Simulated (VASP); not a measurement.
# GaN (P1) in VASP: single point with LDA

Aim: the single point of GaN with LDA.

Everything below comes from runs of VASP 6.6.1. Logs are shortened: lines on timing, memory, paths and dates and some standing lists are left out, and cuts for length are marked.

## 1. The cell of the first run

The typed cell holds 8 atoms: a = 3.180 Å, b = 3.180 Å, c = 10.376 Å, α = 87.37°, β = 84.72°, γ = 60.00°.

## 2. Single point, LDA

Input file INCAR:

```
SYSTEM = GaN
PREC     = Accurate       ! precision mode
ENCUT    = 520            ! plane-wave cutoff, eV
EDIFF    = 1E-6           ! SCF threshold, eV
ISMEAR   = 0              ! smearing method
SIGMA    = 0.05           ! smearing width, eV
LREAL    = .FALSE.        ! projectors in reciprocal space
LASPH    = .TRUE.         ! aspherical terms in the spheres
NELM     = 100            ! most SCF steps
ALGO     = Normal         ! electronic algorithm
ISIF     = 2              ! what is computed and relaxed
LWAVE    = .FALSE.        ! write WAVECAR
LCHARG   = .TRUE.         ! write CHGCAR
GGA      = CA             ! functional
LELF     = .TRUE.         ! ELF
LVHAR    = .TRUE.       
NBANDS   = 46             ! bands
```

Input file KPOINTS:

```
regular mesh
0
G
  10 10 3
  0 0 0
```

Input file POSCAR:

```
GaN
1.0
   -3.1799996605      0.0000000000      0.0000000000
   -1.5899998302     -2.7539604900      0.0000000000
   -0.9539998981      0.0000000000     10.3320000000
Ga N
4 4
Direct
    0.0614583333      0.3333333333      0.9062500000
    0.2114583333      0.3333333333      0.4062500000
    0.6197916667      0.6666666667      0.1562500000
    0.4697916667      0.6666666667      0.6562500000
    0.3052083333      0.3333333333      0.0937500000
    0.1552083333      0.3333333333      0.5937500000
    0.5635416667      0.6666666667      0.3437500000
    0.4135416667      0.6666666667      0.8437500000
```

Potentials or basis: VASP PAW LDA potentials, release 64 (Ga_d, N).

Command:

```bash
$ cat potpaw_LDA.64/Ga_d/POTCAR potpaw_LDA.64/N/POTCAR > POTCAR
$ mpirun -np 1 vasp_std > vasp.out
```

OUTCAR:

```text
SYSTEM = GaN
   PREC = Accurate
   ENCUT = 520
   EDIFF = 1E-6
   ISMEAR = 0
   LREAL = .FALSE.
   LASPH = .TRUE.
   NELM = 100
   ISIF = 2
   GGA = CA

 ion  position               nearest neighbor table
   1  0.061  0.333  0.906-   8 1.95   8 1.95   8 1.95   5 2.16   3 2.81
   2  0.211  0.333  0.406-   6 1.94   7 1.95   7 1.95   7 1.95
   3  0.620  0.667  0.156-   7 1.94   5 1.95   5 1.95   5 1.95   1 2.81
   4  0.470  0.667  0.656-   8 1.94   6 1.95   6 1.95   6 1.95
   5  0.305  0.333  0.094-   3 1.95   3 1.95   3 1.95   1 2.16
   6  0.155  0.333  0.594-   2 1.94   4 1.95   4 1.95   4 1.95
   7  0.564  0.667  0.344-   3 1.94   2 1.95   2 1.95   2 1.95
   8  0.414  0.667  0.844-   4 1.94   1 1.95   1 1.95   1 1.95

  LATTYP: Found a base centered monoclinic cell.
 ALAT       =     3.1799996605
 B/A-ratio  =     1.7320508076
 C/A-ratio  =     3.2628777281
 COS(beta)  =    -0.0919433779

  Lattice vectors:

 A1 = (   1.5899998303,  -2.7539604900,   0.0000000000)
 A2 = (   1.5899998302,   2.7539604900,   0.0000000000)
 A3 = (  -0.9539998981,   0.0000000000,  10.3320000000)

Analysis of symmetry for initial positions (statically):
=====================================================================
 Subroutine PRICEL returns:
 Original cell was already a primitive cell.

 Routine SETGRP: Setting up the symmetry group for a
 base centered monoclinic supercell.

 Subroutine GETGRP returns: Found  1 space group operations
 (whereof  1 operations were pure point group operations)
 out of a pool of  4 trial point group operations.

The static configuration has the point symmetry C_1 .

Analysis of symmetry for dynamics (positions and initial velocities):
=====================================================================
 Subroutine PRICEL returns:
 Original cell was already a primitive cell.

 Routine SETGRP: Setting up the symmetry group for a
 base centered monoclinic supercell.

 Subroutine GETGRP returns: Found  1 space group operations
 (whereof  1 operations were pure point group operations)
 out of a pool of  4 trial point group operations.

The dynamic configuration has the point symmetry C_1 .

 Subroutine INISYM returns: Found  1 space group operations
 (whereof  1 operations are pure point group operations),
 and found     1 'primitive' translations

----------------------------------------------------------------------------------------

                                     Primitive cell

  volume of cell :      90.4835

  direct lattice vectors                    reciprocal lattice vectors
    -3.179999661  0.000000000  0.000000000    -0.314465442  0.181556708 -0.029036005
    -1.589999830 -2.753960490  0.000000000     0.000000000 -0.363113416  0.000000000
    -0.953999898  0.000000000 10.332000000     0.000000000  0.000000000  0.096786682

  length of vectors
     3.179999661  3.179999660 10.375950068     0.364272483  0.363113416  0.096786682

  position of ions in fractional coordinates (direct lattice)
     0.061458333  0.333333333  0.906250000
     0.211458333  0.333333333  0.406250000
     0.619791667  0.666666667  0.156250000
     0.469791667  0.666666667  0.656250000
     0.305208333  0.333333333  0.093750000
     0.155208333  0.333333333  0.593750000
     0.563541667  0.666666667  0.343750000
     0.413541667  0.666666667  0.843750000

  ion indices of the primitive-cell ions
   primitive index   ion index
                 1           1
                 2           2
                 3           3
                 4           4
                 5           5
                 6           6
                 7           7
                 8           8

----------------------------------------------------------------------------------------

 KPOINTS: regular mesh

Automatic generation of k-mesh.
 Grid dimensions read from file:
 generate k-points for:   10   10    3

 Generating k-lattice:

  Cartesian coordinates                     Fractional coordinates (reciprocal lattice)
    -0.031446544  0.018155671 -0.002903600     0.100000000 -0.000000000 -0.000000000
     0.000000000 -0.036311342  0.000000000     0.000000000  0.100000000  0.000000000
     0.000000000  0.000000000  0.032262227     0.000000000  0.000000000  0.333333333

  Length of vectors
     0.036427248  0.036311342  0.032262227

  Shift w.r.t. Gamma in fractional coordinates (k-lattice)
     0.000000000  0.000000000  0.000000000

 Subroutine IBZKPT returns following result:
 ===========================================

 Found    152 irreducible k-points:

 Following reciprocal coordinates:
            Coordinates               Weight
  0.000000  0.000000  0.000000      1.000000
  0.100000 -0.000000 -0.000000      2.000000
 -0.100000 -0.100000  0.000000      2.000000
  0.200000 -0.000000 -0.000000      2.000000
 -0.200000 -0.200000  0.000000      2.000000
  0.300000 -0.000000 -0.000000      2.000000
[... 16 lines left out ...]
  0.300000  0.400000 -0.000000      2.000000
 -0.200000  0.100000  0.000000      2.000000
 [... further k-points ...]
   k-points           NKPTS =    152   k-points in BZ     NKDIM =    152   number of bands    NBANDS=     46
   number of dos      NEDOS =    301   number of ions     NIONS =      8
   total plane-waves  NPLWV =  46080
   dimension x,y,z NGX =    24 NGY =   24 NGZ =   80
   dimension x,y,z NGXF=    48 NGYF=   48 NGZF=  160
   ions per type =               4   4
   NGX,Y,Z   is equivalent  to a cutoff of  12.55, 12.55, 12.82 a.u.
   NGXF,Y,Z  is equivalent  to a cutoff of  25.09, 25.09, 25.64 a.u.
 SYSTEM =  GaN
   PREC   = accura    normal or accurate (medium, high low for compatibility)
   ISTART =      0    job   : 0-new  1-cont  2-samecut
   ICHARG =      2    charge: 1-file 2-atom 10-const
   ISPIN  =      1    spin polarized calculation?
   LNONCOLLINEAR =      F non collinear calculations
   LSORBIT =      F    spin-orbit coupling
   LASPH  =      T    aspherical Exc in radial PAW
   ENCUT  =  520.0 eV  38.22 Ry    6.18 a.u.   5.91  5.91 19.29*2*pi/ulx,y,z
   NELM   =    100;   NELMIN=  2; NELMDL= -5     # of ELM steps
   EDIFF  = 0.1E-05   stopping-criterion for ELM
   LREAL  =      F    real-space projection
   EDIFFG = 0.1E-04   stopping-criterion for IOM
   NSW    =      0    number of steps for IOM
   IBRION =     -1    ionic relax: 0-MD 1-quasi-New 2-CG
   NFREE  =      0    steps in history (QN), initial steepest desc. (CG)
   ISIF   =      2    stress and relaxation
   ISYM   =      2    0-nonsym 1-usesym 2-fastsym
   POTIM  = 0.5000    time-step for ionic-motion
   TEBEG  =    0.0;   TEEND  =   0.0 temperature during run
   PSTRESS=    0.0 pullay stress
   NELECT =      72.0000    total number of electrons
   NUPDOWN=      -1.0000    fix difference up-down
   EMIN   =  10.00;   EMAX   =-10.00  energy-range for DOS
   EFERMI =   0.00;   METHOD = LEGACY
   ISMEAR =     0;   SIGMA  =   0.05  broadening in eV -4-tet -1-fermi 0-gaus
   EFERMI_NEDOS =   21; number of points for ismear=-14 and -15
   IALGO  =     38    algorithm
   IMIX   =      4    mixing-type and parameters
     AMIX     =   0.40;   BMIX     =  1.00
     AMIX_MAG =   1.60;   BMIX_MAG =  1.00
  volume/ion in A,a.u.               =      11.31        76.33
  Fermi-wavevector in a.u.,A,eV,Ry     =   1.517036  2.866783 31.312431  2.301399
  Thomas-Fermi vector in A             =   2.626346
   LORBIT       =      0    0 simple, 1 ext, 2 COOP (PROOUT), +10 PAW based schemes
   GGA     = CA    functional components
   LHFCALC =     F    Hartree Fock is set to
   AEXX    =    0.0000 exact exchange contribution
   IVDW    =     0    specifies the selected vdW correction
   LEPSILON=     F    determine dielectric tensor
   LRPA    =     F    only Hartree local field effects (RPA)
 non-spin polarized calculation
 Gauss-broadening in eV      SIGMA  =   0.05
  energy-cutoff  :      520.00
  volume of cell :       90.48
 maximum number of plane-waves:      2456
   NGX = 11   NGY = 11   NGZ = 39

 number of electron      71.9999997 magnetization

 Free energy of the ion-electron system (eV)
  ---------------------------------------------------
  ext. energy  EPLUGINS =         0.00000000
  ---------------------------------------------------
  free energy    TOTEN  =       -55.00475749 eV

  energy without entropy =      -55.00475749  energy(sigma->0) =      -55.00475749

 E-fermi :   5.6504     XC(G=0): -12.1973

 val. band max:        5.4435574594   @ k =   0.0000   0.0000   0.0000
 cond. band min:       6.8958285036   @ k =   0.0000   0.0000   0.0000
 fundamental gap:      1.4522710442
 Fermi energy:         5.6503647327

 k-point     1 :       0.0000    0.0000    0.0000
  band No.  band energies     occupation
      1     -10.7618      2.00000
      2     -10.2357      2.00000
      3     -10.0549      2.00000
      4      -9.6926      2.00000
      5      -8.6940      2.00000
      6      -8.6429      2.00000
[... 38 lines left out ...]
     45      15.0938      0.00000
     46      15.1566      0.00000

 k-point     2 :       0.1000   -0.0000   -0.0000
  band No.  band energies     occupation
      1     -10.6631      2.00000
      2     -10.1779      2.00000
      3      -9.9959      2.00000
      4      -9.6650      2.00000
      5      -8.6810      2.00000
      6      -8.6430      2.00000
[... 38 lines left out ...]
     45      14.7064      0.00000
     46      15.1623      0.00000

 k-point     3 :      -0.1000   -0.1000    0.0000
  band No.  band energies     occupation
      1     -10.6638      2.00000
      2     -10.1795      2.00000
      3      -9.9954      2.00000
      4      -9.6650      2.00000
      5      -8.6851      2.00000
      6      -8.6279      2.00000
[... 1018 lines left out ...]
     45      14.1510      0.00000
     46      14.8064      0.00000

 k-point    24 :      -0.2000    0.1000    0.0000
  band No.  band energies     occupation
      1     -10.2409      2.00000
      2      -9.9455      2.00000
      3      -9.7825      2.00000
      4      -9.5467      2.00000
      5      -8.6340      2.00000
      6      -8.6164      2.00000
[... 38 lines left out ...]
     45      14.2315      0.00000
     46      14.8130      0.00000

 [... further k-points ...]

------------------------ aborting loop because EDIFF is reached ----------------------------------------

  FORCE on cell =-STRESS in cart. coord.  units (eV):
  Direction    XX          YY          ZZ          XY          YZ          ZX
  --------------------------------------------------------------------------------------
  -------------------------------------------------------------------------------------
  Total       -4.6548084     -2.1830351     -0.7860319      0.4882896      0.5926361      3.4218626
  in kB      -82.4220124    -38.6546832    -13.9181516      8.6460721     10.4937210     60.5904220
  external PRESSURE =     -44.9982824 kB  Pullay stress =       0.0000000 kB

 VOLUME and BASIS-vectors are now :
 -----------------------------------------------------------------------------
  energy-cutoff  :      520.00
  volume of cell :       90.48
      direct lattice vectors                 reciprocal lattice vectors
    -3.179999661  0.000000000  0.000000000    -0.314465442  0.181556708 -0.029036005
    -1.589999830 -2.753960490  0.000000000     0.000000000 -0.363113416  0.000000000
    -0.953999898  0.000000000 10.332000000     0.000000000  0.000000000  0.096786682

 POSITION                                       TOTAL-FORCE (eV/Angst)
 -----------------------------------------------------------------------------------
     -1.59000     -0.91799      9.36338        -1.075466      0.188199      0.341182
     -1.59000     -0.91799      4.19738         0.015625     -0.002791     -0.286348
     -3.18000     -1.83597      1.61438         0.144037     -0.322899      0.142701
     -3.18000     -1.83597      6.78038        -0.066072     -0.044169     -0.318827
     -1.59000     -0.91799      0.96863         1.193399      0.446740     -0.468554
     -1.59000     -0.91799      6.13463        -0.004494     -0.016857      0.247745
     -3.18000     -1.83597      3.55163         0.060921      0.035695      0.311561
     -3.18000     -1.83597      8.71762        -0.267949     -0.283916      0.030540
 -----------------------------------------------------------------------------------
    total drift:                                0.000078      0.000033      0.000751

  FREE ENERGIE OF THE ION-ELECTRON SYSTEM (eV)
  ---------------------------------------------------
  free  energy   TOTEN  =       -55.0047574882 eV

  energy  without entropy=      -55.0047574882  energy(sigma->0) =      -55.00475749
```

It took 15 min on 1 thread of Intel Xeon 8259CL, shared host; peak memory 0.51 GiB.

Results:

* Free energy: -55.0048 eV
* Pressure: -4.5 GPa
* Largest force: 1.358 eV/Å
* Band gap on the k mesh: 1.45 eV

Forces on the atoms (eV/Å):
```
Ga  -1.075  0.188  0.341
Ga   0.016 -0.003 -0.286
Ga   0.144 -0.323  0.143
Ga  -0.066 -0.044 -0.319
N    1.193  0.447 -0.469
N   -0.004 -0.017  0.248
N    0.061  0.036  0.312
N   -0.268 -0.284  0.031
```

Stress tensor (GPa, compression positive):
```
-8.24  0.86  6.06
 0.86 -3.87  1.05
 6.06  1.05 -1.39
```

Caveat: the cell stands under tension; forces of over 1 eV/Å act on the atoms, so gaps and moduli don't describe the material at rest.
